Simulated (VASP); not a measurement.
# W (R-3m) in VASP: further runs

Runs on W. Level: PBE. Tasks: single point.

All numbers are computed with VASP 6.6.1; they aren't measurements. Logs are shortened: lines on timing, memory, paths and dates and some standing lists are left out, and cuts for length are marked.

### Step 1. The cell of the first run

It takes space group R-3m (No. 166, trigonal). Conventional cell: a = 5.633 Å, b = 5.633 Å, c = 1.902 Å, α = 90.00°, β = 90.00°, γ = 120.00°. Within 2.5 Å of W (site symmetry -3m) lie 2 W at 1.90 Å.

### Step 2. Single point, PBE (17.43 Å³/atom)

INCAR

```
SYSTEM = W
ALGO = Fast
EDIFF = 1E-6
ENCUT = 520
GGA = PE
ISIF = 2
ISMEAR = 0
LASPH = .TRUE.
LCHARG = .FALSE.
LREAL = .FALSE.
LWAVE = .FALSE.
NBANDS = 13
NELM = 60
PREC = Accurate
SIGMA = 0.15
```

KPOINTS

```
k-points
0
G
  22 22 22
  0 0 0
```

POSCAR

```
W
1.0
   -2.2893193345      1.6938374024      1.6938374024
    1.6938374024     -2.2893193345      1.6938374024
    1.6938374024      1.6938374024     -2.2893193345
W
1
Direct
    0.0000000000      0.0000000000      0.0000000000
```

Potentials or basis: VASP PAW PBE potentials, release 64 (W_sv).

Command:

```bash
cat potpaw_PBE.64/W_sv/POTCAR > POTCAR
mpirun -np 1 vasp_std > vasp.out
```

OUTCAR:

```text
SYSTEM = W
   EDIFF = 1E-6
   ENCUT = 520
   GGA = PE
   ISIF = 2
   ISMEAR = 0
   LASPH = .TRUE.
   LREAL = .FALSE.
   NELM = 60
   PREC = Accurate

 ion  position               nearest neighbor table
   1  0.000  0.000  0.000-

  LATTYP: Found a trigonal (rhomboedric) cell.
 ALAT       =     3.3134805427
 COS(alpha) =    -0.4450602107

  Lattice vectors:

 A1 = (  -2.2893193345,   1.6938374024,   1.6938374024)
 A2 = (   1.6938374024,  -2.2893193345,   1.6938374024)
 A3 = (   1.6938374024,   1.6938374024,  -2.2893193345)

Analysis of symmetry for initial positions (statically):
=====================================================================
 Subroutine PRICEL returns:
 Original cell was already a primitive cell.

 Routine SETGRP: Setting up the symmetry group for a
 trigonal (rhombohedral) supercell.

 Subroutine GETGRP returns: Found 12 space group operations
 (whereof 12 operations were pure point group operations)
 out of a pool of 12 trial point group operations.

The static configuration has the point symmetry D_3d.

Analysis of symmetry for dynamics (positions and initial velocities):
=====================================================================
 Subroutine PRICEL returns:
 Original cell was already a primitive cell.

 Routine SETGRP: Setting up the symmetry group for a
 trigonal (rhombohedral) supercell.

 Subroutine GETGRP returns: Found 12 space group operations
 (whereof 12 operations were pure point group operations)
 out of a pool of 12 trial point group operations.

The dynamic configuration has the point symmetry D_3d.

 Subroutine INISYM returns: Found 12 space group operations
 (whereof 12 operations are pure point group operations),
 and found     1 'primitive' translations

----------------------------------------------------------------------------------------

                                     Primitive cell

  volume of cell :      17.4260

  direct lattice vectors                    reciprocal lattice vectors
    -2.289319335  1.693837402  1.693837402     0.136112583  0.387169738  0.387169738
     1.693837402 -2.289319335  1.693837402     0.387169738  0.136112583  0.387169738
     1.693837402  1.693837402 -2.289319335     0.387169738  0.387169738  0.136112583

  length of vectors
     3.313480543  3.313480543  3.313480543     0.564205147  0.564205147  0.564205147

  position of ions in fractional coordinates (direct lattice)
     0.000000000  0.000000000  0.000000000

  ion indices of the primitive-cell ions
   primitive index   ion index
                 1           1

[... 85 lines left out ...]
   EFERMI =   0.00;   METHOD = LEGACY
   ISMEAR =     0;   SIGMA  =   0.15  broadening in eV -4-tet -1-fermi 0-gaus
   EFERMI_NEDOS =   21; number of points for ismear=-14 and -15
   IALGO  =     68    algorithm
   IMIX   =      4    mixing-type and parameters
     AMIX     =   0.40;   BMIX     =  1.00
     AMIX_MAG =   1.60;   BMIX_MAG =  1.00
  volume/ion in A,a.u.               =      17.43       117.60
  Fermi-wavevector in a.u.,A,eV,Ry     =   1.521896  2.875966 31.513366  2.316167
  Thomas-Fermi vector in A             =   2.630549
   LORBIT       =      0    0 simple, 1 ext, 2 COOP (PROOUT), +10 PAW based schemes
   GGA     = PE    functional components
   LHFCALC =     F    Hartree Fock is set to
   AEXX    =    0.0000 exact exchange contribution
   IVDW    =     0    specifies the selected vdW correction
   LEPSILON=     F    determine dielectric tensor
   LRPA    =     F    only Hartree local field effects (RPA)
 non-spin polarized calculation
 RMM-DIIS sequential band-by-band and
 Gauss-broadening in eV      SIGMA  =   0.15
  energy-cutoff  :      520.00
  volume of cell :       17.43
 maximum number of plane-waves:       485
 NGX is ok and might be reduce to    28

 number of electron      14.0000000 magnetization

 Free energy of the ion-electron system (eV)
  ---------------------------------------------------
  ext. energy  EPLUGINS =         0.00000000
  ---------------------------------------------------
  free energy    TOTEN  =        -6.02384314 eV

  energy without entropy =       -6.01342160  energy(sigma->0) =       -6.01863237

 E-fermi :  10.1198     XC(G=0): -12.6620

 val. band max:       10.1168115339   @ k =  -0.4091   0.4545   0.3182
 cond. band min:      10.1201181879   @ k =  -0.3182   0.4091   0.0455
 fundamental gap:      0.0033066539
 Fermi energy:        10.1198311538

 k-point     1 :       0.0000    0.0000    0.0000
  band No.  band energies     occupation
      1     -65.7490      2.00000
      2     -29.3875      2.00000
      3     -29.3875      2.00000
      4     -23.2803      2.00000
      5       1.2400      2.00000
      6       3.4811      2.00000
      7       7.0576      2.00000
      8       7.0576      2.00000
      9      18.8481      0.00000
     10      20.6026      0.00000
     11      20.6026      0.00000
     12      25.6218      0.00000
     13      25.6218      0.00000
[... 354 lines left out ...]
  band No.  band energies     occupation
      1     -63.3944      2.00000
      2     -34.7547      2.00000
      3     -27.6037      2.00000
      4     -27.5338      2.00000
      5       3.2711      2.00000
      6       4.1931      2.00000
      7      10.4527      0.00170
      8      11.2156      0.00000
      9      13.2887      0.00000
     10      17.6333      0.00000
     11      22.2650      0.00000
     12      25.8156      0.00000
     13      29.5167      0.00000

 [... further k-points ...]

------------------------ aborting loop because EDIFF is reached ----------------------------------------

  FORCE on cell =-STRESS in cart. coord.  units (eV):
  Direction    XX          YY          ZZ          XY          YZ          ZX
  --------------------------------------------------------------------------------------
  -------------------------------------------------------------------------------------
  Total       13.6388543     13.6388543     13.6388543     16.6756414     16.6756414     16.6756414
  in kB     1253.9804399   1253.9804399   1253.9804399   1533.1880303   1533.1880303   1533.1880303
  external PRESSURE =    1253.9804399 kB  Pullay stress =       0.0000000 kB

 VOLUME and BASIS-vectors are now :
 -----------------------------------------------------------------------------
  energy-cutoff  :      520.00
  volume of cell :       17.43
      direct lattice vectors                 reciprocal lattice vectors
    -2.289319335  1.693837402  1.693837402     0.136112583  0.387169738  0.387169738
     1.693837402 -2.289319335  1.693837402     0.387169738  0.136112583  0.387169738
     1.693837402  1.693837402 -2.289319335     0.387169738  0.387169738  0.136112583

 POSITION                                       TOTAL-FORCE (eV/Angst)
 -----------------------------------------------------------------------------------
      0.00000      0.00000      0.00000         0.000000      0.000000     -0.000000
 -----------------------------------------------------------------------------------
    total drift:                               -0.000000     -0.000000      0.000000

  FREE ENERGIE OF THE ION-ELECTRON SYSTEM (eV)
  ---------------------------------------------------
  free  energy   TOTEN  =        -6.0238431420 eV

  energy  without entropy=       -6.0134215956  energy(sigma->0) =       -6.01863237
```

OSZICAR:

```text
N       E                     dE             d eps       ncg     rms          rms(c)
DAV:   1     0.988609542106E+02    0.98861E+02   -0.76290E+03 26778   0.122E+03
DAV:   2    -0.439579255371E+01   -0.10326E+03   -0.98174E+02 29644   0.323E+02
DAV:   3    -0.637144076974E+01   -0.19756E+01   -0.19667E+01 30069   0.439E+01
DAV:   4    -0.638154937544E+01   -0.10109E-01   -0.10108E-01 29674   0.349E+00
DAV:   5    -0.638165902332E+01   -0.10965E-03   -0.10965E-03 30414   0.345E-01    0.400E+01
RMM:   6    -0.610367926872E+01    0.27798E+00   -0.93400E-02 31029   0.293E+00    0.234E+01
RMM:   7    -0.602880530948E+01    0.74874E-01   -0.14931E-01 32760   0.392E+00    0.681E-01
RMM:   8    -0.602390583902E+01    0.48995E-02   -0.70676E-03 31219   0.955E-01    0.434E-01
RMM:   9    -0.602384566890E+01    0.60170E-04   -0.11482E-03 33449   0.398E-01    0.129E-01
RMM:  10    -0.602384191345E+01    0.37555E-05   -0.13363E-04 32072   0.137E-01    0.843E-03
RMM:  11    -0.602384327862E+01   -0.13652E-05   -0.23382E-05 31635   0.576E-02    0.428E-03
RMM:  12    -0.602384314205E+01    0.13657E-06   -0.46460E-06 25723   0.253E-02
   1 F= -.60238431E+01 E0= -.60186324E+01  d E =-.104215E-01
```

Wall time 2.4 min (1 thread of Intel Xeon 6975P-C (Granite Rapids), shared host); peak memory 0.34 GiB.

What came out:

```yaml
Free_energy: -6.0238 eV
Pressure: 125.4 GPa
Band_gap_on_the_k_mesh: zero (bands 7 and 8 overlap by 5.94 eV)
```

Levels at points of the mesh, in eV from the Fermi level:
| k point | band 4 | band 5 | band 6 | band 7 | band 8 | band 9 | band 10 | band 11 |
| --- | --- | --- | --- | --- | --- | --- | --- | --- |
| (0.00, 0.00, 0.00) | -33.40 | -8.88 | -6.64 | -3.06 | -3.06 | 8.73 | 10.48 | 10.48 |
| (0.50, 0.00, 0.00) | -37.46 | -7.56 | -6.72 | 1.79 | 2.13 | 4.50 | 4.92 | 11.26 |
| (0.50, 0.50, 0.00) | -33.40 | -6.94 | -6.01 | -1.75 | 0.34 | 2.36 | 7.99 | 10.55 |
| (0.50, 0.50, 0.50) | -37.55 | -7.69 | -7.69 | 2.88 | 2.88 | 7.29 | 8.91 | 8.91 |

Caveat: atoms lie so close that the PAW spheres overlap strongly, which falsifies energies and pressures; the cell stands under pressure; spin-orbit coupling is left out, which moves the levels of the heavy elements.

(Continued in part 2 of 2.)
